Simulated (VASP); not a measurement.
# Al (Fm-3m) in VASP: notebook

The runs below take Al through relaxation of cell and atoms, single point, with LDA.

All numbers are computed with VASP 6.6.1; they aren't measurements. Logs are shortened: lines on timing, memory, paths and dates and some standing lists are left out, and cuts for length are marked.

## Step 1: The cell of the first run

The structure is cubic, space group Fm-3m (No. 225). The conventional cell has a = 3.983 Å, b = 3.983 Å, c = 3.983 Å, α = 90.00°, β = 90.00°, γ = 90.00°. Within 3.7 Å of Al (site symmetry m-3m) lie 12 Al at 2.82 Å.

## Step 2: Relaxation of cell and atoms, LDA

INCAR

```
PREC = Accurate
ENCUT = 500
EDIFF = 1E-7
ISMEAR = -1
SIGMA = 0.08
LREAL = F
LASPH = T
NELM = 120
ALGO = Normal
ISIF = 3
LWAVE = F
LCHARG = F
GGA = CA
IBRION = 2
NSW = 60
EDIFFG = -0.005
GGA_COMPAT = F
NELMIN = 4
```

KPOINTS

```
Automatic mesh
0
Gamma
  16 16 16
```

POSCAR

```
Al
1.0
    0.0000000000      1.9915896829      1.9915896829
    1.9915896829      0.0000000000      1.9915896829
    1.9915896829      1.9915896829      0.0000000000
Al
1
Direct
    0.0000000000      0.0000000000      0.0000000000
```

Potentials or basis: VASP PAW LDA potentials, release 64 (Al).

Run with:

```
> cat potpaw_LDA.64/Al/POTCAR > POTCAR
> mpirun -np 1 vasp_std > vasp.out
```

OUTCAR:

```text
PREC = Accurate
   ENCUT = 500
   EDIFF = 1E-7
   ISMEAR = -1
   LREAL = F
   LASPH = T
   NELM = 120
   ISIF = 3
   GGA = CA
   IBRION = 2
   NSW = 60
   EDIFFG = -0.005
   NELMIN = 4

 ion  position               nearest neighbor table
   1  0.000  0.000  0.000-

  LATTYP: Found a face centered cubic cell.
 ALAT       =     3.9831793658

  Lattice vectors:

 A1 = (   0.0000000000,   1.9915896829,   1.9915896829)
 A2 = (   1.9915896829,   0.0000000000,   1.9915896829)
 A3 = (   1.9915896829,   1.9915896829,   0.0000000000)

Analysis of symmetry for initial positions (statically):
=====================================================================
 Subroutine PRICEL returns:
 Original cell was already a primitive cell.

 Routine SETGRP: Setting up the symmetry group for a
 face centered cubic supercell.

 Subroutine GETGRP returns: Found 48 space group operations
 (whereof 48 operations were pure point group operations)
 out of a pool of 48 trial point group operations.

The static configuration has the point symmetry O_h .

Analysis of symmetry for dynamics (positions and initial velocities):
=====================================================================
 Subroutine PRICEL returns:
 Original cell was already a primitive cell.

 Routine SETGRP: Setting up the symmetry group for a
 face centered cubic supercell.

 Subroutine GETGRP returns: Found 48 space group operations
 (whereof 48 operations were pure point group operations)
 out of a pool of 48 trial point group operations.

The dynamic configuration has the point symmetry O_h .

 Subroutine INISYM returns: Found 48 space group operations
 (whereof 48 operations are pure point group operations),
 and found     1 'primitive' translations

----------------------------------------------------------------------------------------

                                     Primitive cell

  volume of cell :      15.7990

  direct lattice vectors                    reciprocal lattice vectors
     0.000000000  1.991589683  1.991589683    -0.251055729  0.251055729  0.251055729
     1.991589683  0.000000000  1.991589683     0.251055729 -0.251055729  0.251055729
     1.991589683  1.991589683  0.000000000     0.251055729  0.251055729 -0.251055729

  length of vectors
     2.816533140  2.816533140  2.816533140     0.434841278  0.434841278  0.434841278

  position of ions in fractional coordinates (direct lattice)
     0.000000000  0.000000000  0.000000000

  ion indices of the primitive-cell ions
   primitive index   ion index
                 1           1

----------------------------------------------------------------------------------------

 KPOINTS: Automatic mesh

Automatic generation of k-mesh.
 Grid dimensions read from file:
 generate k-points for:   16   16   16

 Generating k-lattice:

  Cartesian coordinates                     Fractional coordinates (reciprocal lattice)
    -0.015690983  0.015690983  0.015690983     0.062500000  0.000000000  0.000000000
     0.015690983 -0.015690983  0.015690983     0.000000000  0.062500000  0.000000000
     0.015690983  0.015690983 -0.015690983     0.000000000  0.000000000  0.062500000

  Length of vectors
     0.027177580  0.027177580  0.027177580

  Shift w.r.t. Gamma in fractional coordinates (k-lattice)
     0.000000000  0.000000000  0.000000000

 Subroutine IBZKPT returns following result:
 ===========================================

 Found    145 irreducible k-points:

 Following reciprocal coordinates:
            Coordinates               Weight
  0.000000  0.000000  0.000000      1.000000
  0.062500  0.000000  0.000000      8.000000
  0.125000  0.000000  0.000000      8.000000
  0.187500  0.000000  0.000000      8.000000
  0.250000  0.000000  0.000000      8.000000
  0.312500  0.000000  0.000000      8.000000
[... 16 lines left out ...]
 -0.125000  0.062500  0.000000     24.000000
 -0.062500  0.062500  0.000000     12.000000
 [... further k-points ...]
   k-points           NKPTS =    145   k-points in BZ     NKDIM =    145   number of bands    NBANDS=      5
   number of dos      NEDOS =    301   number of ions     NIONS =      1
   total plane-waves  NPLWV =  13824
   dimension x,y,z NGX =    24 NGY =   24 NGZ =   24
   dimension x,y,z NGXF=    48 NGYF=   48 NGZF=   48
   ions per type =               1
   NGX,Y,Z   is equivalent  to a cutoff of  14.17, 14.17, 14.17 a.u.
   NGXF,Y,Z  is equivalent  to a cutoff of  28.33, 28.33, 28.33 a.u.
 SYSTEM =  unknown system
   PREC   = accura    normal or accurate (medium, high low for compatibility)
   ISTART =      0    job   : 0-new  1-cont  2-samecut
   ICHARG =      2    charge: 1-file 2-atom 10-const
   ISPIN  =      1    spin polarized calculation?
   LNONCOLLINEAR =      F non collinear calculations
   LSORBIT =      F    spin-orbit coupling
   LASPH  =      T    aspherical Exc in radial PAW
   ENCUT  =  500.0 eV  36.75 Ry    6.06 a.u.   5.14  5.14  5.14*2*pi/ulx,y,z
   NELM   =    120;   NELMIN=  4; NELMDL= -5     # of ELM steps
   EDIFF  = 0.1E-06   stopping-criterion for ELM
   LREAL  =      F    real-space projection
   EDIFFG = -.5E-02   stopping-criterion for IOM
   NSW    =     60    number of steps for IOM
   IBRION =      2    ionic relax: 0-MD 1-quasi-New 2-CG
   NFREE  =      1    steps in history (QN), initial steepest desc. (CG)
   ISIF   =      3    stress and relaxation
   ISYM   =      2    0-nonsym 1-usesym 2-fastsym
   POTIM  = 0.5000    time-step for ionic-motion
   TEBEG  =    0.0;   TEEND  =   0.0 temperature during run
   PSTRESS=    0.0 pullay stress
   NELECT =       3.0000    total number of electrons
   NUPDOWN=      -1.0000    fix difference up-down
   EMIN   =  10.00;   EMAX   =-10.00  energy-range for DOS
   EFERMI =   0.00;   METHOD = LEGACY
   ISMEAR =    -1;   SIGMA  =   0.08  broadening in eV -4-tet -1-fermi 0-gaus
   EFERMI_NEDOS =   21; number of points for ismear=-14 and -15
   IALGO  =     38    algorithm
   IMIX   =      4    mixing-type and parameters
     AMIX     =   0.40;   BMIX     =  1.00
     AMIX_MAG =   1.60;   BMIX_MAG =  1.00
  volume/ion in A,a.u.               =      15.80       106.62
  Fermi-wavevector in a.u.,A,eV,Ry     =   0.940962  1.778160 12.046725  0.885409
  Thomas-Fermi vector in A             =   2.068426
   LORBIT       =      0    0 simple, 1 ext, 2 COOP (PROOUT), +10 PAW based schemes
   GGA     = CA    functional components
   LHFCALC =     F    Hartree Fock is set to
   AEXX    =    0.0000 exact exchange contribution
   IVDW    =     0    specifies the selected vdW correction
   LEPSILON=     F    determine dielectric tensor
   LRPA    =     F    only Hartree local field effects (RPA)
 conjugate gradient relaxation of ions
 non-spin polarized calculation
  energy-cutoff  :      500.00
  volume of cell :       15.80
 maximum number of plane-waves:       415
 NGX is ok and might be reduce to    24

--------------------------------------- Ionic step        1  -------------------------------------------

 number of electron       3.0000000 magnetization

 Free energy of the ion-electron system (eV)
  ---------------------------------------------------
  ext. energy  EPLUGINS =         0.00000000
  ---------------------------------------------------
  free energy    TOTEN  =        -4.20032655 eV

  energy without entropy =       -4.19365833  energy(sigma->0) =       -4.19699244

------------------------ aborting loop because EDIFF is reached ----------------------------------------

  FORCE on cell =-STRESS in cart. coord.  units (eV):
  Direction    XX          YY          ZZ          XY          YZ          ZX
  --------------------------------------------------------------------------------------
  -------------------------------------------------------------------------------------
  Total        0.0105325      0.0105325      0.0105325     -0.0000000      0.0000000     -0.0000000
  in kB        1.0681003      1.0681003      1.0681003     -0.0000000      0.0000000     -0.0000000
  external PRESSURE =       1.0681003 kB  Pullay stress =       0.0000000 kB

 VOLUME and BASIS-vectors are now :
 -----------------------------------------------------------------------------
  energy-cutoff  :      500.00
  volume of cell :       15.80
      direct lattice vectors                 reciprocal lattice vectors
     0.000000000  1.991589683  1.991589683    -0.251055729  0.251055729  0.251055729
     1.991589683  0.000000000  1.991589683     0.251055729 -0.251055729  0.251055729
     1.991589683  1.991589683  0.000000000     0.251055729  0.251055729 -0.251055729

 POSITION                                       TOTAL-FORCE (eV/Angst)
 -----------------------------------------------------------------------------------
      0.00000      0.00000      0.00000         0.000000      0.000000      0.000000
 -----------------------------------------------------------------------------------
    total drift:                               -0.000000      0.000000     -0.000000

  FREE ENERGIE OF THE ION-ELECTRON SYSTEM (eV)
  ---------------------------------------------------
  free  energy   TOTEN  =        -4.2003265501 eV

  energy  without entropy=       -4.1936583265  energy(sigma->0) =       -4.19699244

--------------------------------------- Ionic step        2  -------------------------------------------

 number of electron       3.0000000 magnetization

 Free energy of the ion-electron system (eV)
  ---------------------------------------------------
  ext. energy  EPLUGINS =         0.00000000
  ---------------------------------------------------
  free energy    TOTEN  =        -4.20033285 eV

  energy without entropy =       -4.19365423  energy(sigma->0) =       -4.19699354

 E-fermi :   8.2679     XC(G=0): -10.4996

 val. band max:        8.2264130203   @ k =  -0.2500   0.3125   0.1250
 cond. band min:       8.3565160163   @ k =   0.4375   0.4375   0.0000
 fundamental gap:      0.1301029960
 Fermi energy:         8.2678827841

 k-point     1 :       0.0000    0.0000    0.0000
  band No.  band energies     occupation
      1      -3.1590      2.00000
      2      21.0323      0.00000
      3      21.0323      0.00000
      4      21.0323      0.00000
      5      22.6781      0.00000

 k-point     2 :       0.0625    0.0000    0.0000
  band No.  band energies     occupation
      1      -3.0501      2.00000
      2      19.2571      0.00000
      3      20.6765      0.00000
      4      20.6765      0.00000
      5      23.2015      0.00000

 k-point     3 :       0.1250    0.0000    0.0000
  band No.  band energies     occupation
      1      -2.7239      2.00000
      2      16.7055      0.00000
      3      20.1158      0.00000
      4      20.1158      0.00000
      5      23.3074      0.00000

 k-point     4 :       0.1875    0.0000    0.0000
  band No.  band energies     occupation
      1      -2.1819      2.00000
      2      14.1664      0.00000
      3      19.6547      0.00000
      4      19.6547      0.00000
      5      23.1155      0.00000

 k-point     5 :       0.2500    0.0000    0.0000
  band No.  band energies     occupation
      1      -1.4269      2.00000
      2      11.7401      0.00000
      3      19.3503      0.00000
      4      19.3503      0.00000
      5      22.9548      0.00000

 k-point     6 :       0.3125    0.0000    0.0000
  band No.  band energies     occupation
      1      -0.4624      2.00000
      2       9.4611      0.00000
      3      19.2173      0.00000
      4      19.2173      0.00000
      5      22.1725      0.00000
[... 113 lines left out ...]
 k-point    21 :      -0.2500    0.0625    0.0000
  band No.  band energies     occupation
      1      -1.0331      2.00000
      2      11.0411      0.00000
      3      17.3501      0.00000
      4      20.6674      0.00000
      5      21.6842      0.00000

 k-point    22 :      -0.1875    0.0625    0.0000
  band No.  band energies     occupation
      1      -1.8578      2.00000
      2      13.4066      0.00000
      3      17.6250      0.00000
      4      20.8890      0.00000
      5      22.8611      0.00000

 k-point    23 :      -0.1250    0.0625    0.0000
  band No.  band energies     occupation
      1      -2.4707      2.00000
      2      15.8725      0.00000
      3      18.0968      0.00000
      4      21.2117      0.00000
      5      23.4294      0.00000

 k-point    24 :      -0.0625    0.0625    0.0000
  band No.  band energies     occupation
      1      -2.8687      2.00000
      2      18.1647      0.00000
      3      18.9402      0.00000
      4      21.3144      0.00000
      5      22.8545      0.00000

 [... further k-points ...]

------------------------ aborting loop because EDIFF is reached ----------------------------------------

  FORCE on cell =-STRESS in cart. coord.  units (eV):
  Direction    XX          YY          ZZ          XY          YZ          ZX
  --------------------------------------------------------------------------------------
  -------------------------------------------------------------------------------------
  Total       -0.0022344     -0.0022344     -0.0022344     -0.0000000     -0.0000000      0.0000000
  in kB       -0.2262505     -0.2262505     -0.2262505     -0.0000000     -0.0000000      0.0000000
  external PRESSURE =      -0.2262505 kB  Pullay stress =       0.0000000 kB

 VOLUME and BASIS-vectors are now :
 -----------------------------------------------------------------------------
  energy-cutoff  :      500.00
  volume of cell :       15.82
      direct lattice vectors                 reciprocal lattice vectors
    -0.000000000  1.992601640  1.992601640    -0.250928229  0.250928229  0.250928229
     1.992601640  0.000000000  1.992601640     0.250928229 -0.250928229  0.250928229
     1.992601640  1.992601640 -0.000000000     0.250928229  0.250928229 -0.250928229

 POSITION                                       TOTAL-FORCE (eV/Angst)
 -----------------------------------------------------------------------------------
      0.00000      0.00000      0.00000        -0.000000      0.000000     -0.000000
 -----------------------------------------------------------------------------------
    total drift:                                0.000000     -0.000000     -0.000000

  FREE ENERGIE OF THE ION-ELECTRON SYSTEM (eV)
  ---------------------------------------------------
  free  energy   TOTEN  =        -4.2003328500 eV

  energy  without entropy=       -4.1936542252  energy(sigma->0) =       -4.19699354

 reached required accuracy - stopping structural energy minimisation
```

It took 8.8 s on 1 thread of Intel Xeon (Emerald Rapids), shared host; peak memory 0.13 GiB.

Results:

| Quantity | Value |
| --- | --- |
| Free energy | -4.2003 eV |
| Relaxed volume | 15.82 Å³/atom |
| Relaxed cell | a = 2.818 Å, b = 2.818 Å, c = 2.818 Å, α = 60.00°, β = 60.00°, γ = 60.00° |
| Space group after relaxing (to 0.1 Å) | Fm-3m (No. 225) |
| Energy gained by relaxing | 0.0 meV/atom |
| Ionic steps | 2 |
| Pressure after relaxing | 0.0 GPa |
| Band gap on the k mesh | zero (an odd number of electrons rules out a gap without spin polarisation) |

Final structure:
```yaml
crystal:
  lattice:
    - [0.00000, 1.99260, 1.99260]
    - [1.99260, 0.00000, 1.99260]
    - [1.99260, 1.99260, 0.00000]
  atoms:
    - { symbol: Al, position: [0.00000, 0.00000, 0.00000] }
```

Levels at points of the mesh, in eV from the Fermi level:
```
           k point  band 1  band 2  band 3  band 4  band 5
(0.00, 0.00, 0.00)  -11.43   12.76   12.76   12.76   14.41
(0.50, 0.00, 0.00)   -4.75   -4.49   11.59   11.59   11.65
(0.50, 0.50, 0.00)   -3.03   -1.66    5.27    5.70    5.70
```

## Step 3: Single point, LDA

INCAR

```
PREC = Accurate ; ENCUT = 500
EDIFF = 1E-6 ; ISMEAR = -1
SIGMA = 0.08 ; LREAL = F
LASPH = T ; NELM = 120
ALGO = Normal ; ISIF = 2
LWAVE = F ; LCHARG = F
NBANDS = 8 ; GGA_COMPAT = F
```

KPOINTS is that of step 2.

POSCAR is that of step 2.

Potentials or basis: VASP PAW LDA potentials, release 64 (Al).

Run with:

```
> cat potpaw_LDA.64/Al/POTCAR > POTCAR
> mpirun -np 1 vasp_std > vasp.out
```

Wall time 7.2 s (1 thread of Intel Xeon 8481C, shared host); peak memory 0.13 GiB.

The run converged. Its results:

```yaml
Free_energy: -4.2003 eV
Pressure: 0.1 GPa
Band_gap_on_the_k_mesh: zero (an odd number of electrons rules out a gap without spin polarisation)
```

Levels at points of the mesh, in eV from the Fermi level:
```
           k point  band 1  band 2  band 3  band 4
(0.00, 0.00, 0.00)  -11.44   12.77   12.77   12.77
(0.50, 0.00, 0.00)   -4.76   -4.49   11.60   11.60
(0.50, 0.50, 0.00)   -3.04   -1.66    5.27    5.70
```

## Step 4: Single point, LDA

This run uses another cell than the first one, of 13.90 Å³/atom.

INCAR

```
SYSTEM = Al
PREC     = Accurate       ! precision mode
ENCUT    = 500            ! plane-wave cutoff, eV
EDIFF    = 1E-6           ! SCF threshold, eV
ISMEAR   = -1             ! smearing method
SIGMA    = 0.08           ! smearing width, eV
LREAL    = .FALSE.        ! projectors in reciprocal space
LASPH    = .TRUE.         ! aspherical terms in the spheres
NELM     = 120            ! most SCF steps
ALGO     = Normal         ! electronic algorithm
ISIF     = 2              ! what is computed and relaxed
LWAVE    = .FALSE.        ! write WAVECAR
LCHARG   = .FALSE.        ! write CHGCAR
GGA      = CA             ! functional
ISYM     = 0            
NBANDS   = 8              ! bands
GGA_COMPAT= .FALSE.
```

KPOINTS

```
regular mesh
0
G
  16 16 16
  0 0 0
```

POSCAR

```
Al
1.0
    0.0000000000      1.9085084708      1.9085084708
    1.9085084708      0.0000000000      1.9085084708
    1.9085084708      1.9085084708      0.0000000000
Al
1
Direct
    0.0000000000      0.0000000000      0.0000000000
```

Run with:

```
> cat potpaw_LDA.64/Al/POTCAR > POTCAR
> mpirun -np 1 vasp_std > vasp.out
```

Run time: 2.3 min. Hardware: 1 thread of Intel Xeon 8481C, shared host; peak memory 0.27 GiB.

It converged, with:

- Free energy: -4.1223 eV
- Pressure: 14.7 GPa
- Band gap on the k mesh: zero (an odd number of electrons rules out a gap without spin polarisation)

Levels at points of the mesh, in eV from the Fermi level:
```csv
k point,band 1,band 2,band 3,band 4
"(0.00, 0.00, 0.00)",-12.36,13.51,13.51,13.51
"(0.50, 0.00, 0.00)",-5.28,-4.67,12.21,12.21
"(0.00, 0.50, 0.00)",-5.28,-4.67,12.21,12.21
"(0.00, 0.00, 0.50)",-5.28,-4.67,12.21,12.21
"(0.50, 0.50, 0.50)",-5.28,-4.67,12.21,12.21
"(0.50, 0.50, 0.00)",-3.34,-1.72,5.28,6.37
"(0.00, 0.50, 0.50)",-3.34,-1.72,5.28,6.37
"(0.50, 0.00, 0.50)",-3.34,-1.72,5.28,6.37
```

Caveat: the cell stands under pressure.

## Step 5: The runs side by side

```csv
task,cell,gap on the mesh (eV),pressure (GPa)
relaxation of cell and atoms,"relaxed from a = 2.817 Å, angles 60.0°, 1 atom",none,0.0
single point,"a = 2.817 Å, angles 60.0°, 1 atom",none,0.1
single point,"a = 2.699 Å, angles 60.0°, 1 atom",none,14.7
```

Alike in all rows: level LDA; potentials or basis VASP PAW LDA potentials, release 64 (Al); no spin polarisation; k mesh 16 × 16 × 16; cutoff (eV) 500; smearing fermi-dirac 0.08 eV.

Caveats: the cell stands under pressure (at least some runs).

Total energies depend on the potentials used, so only differences within one code and one set of settings carry meaning.

The gap in the log of VASP goes by the Fermi energy; the results here count the filled bands.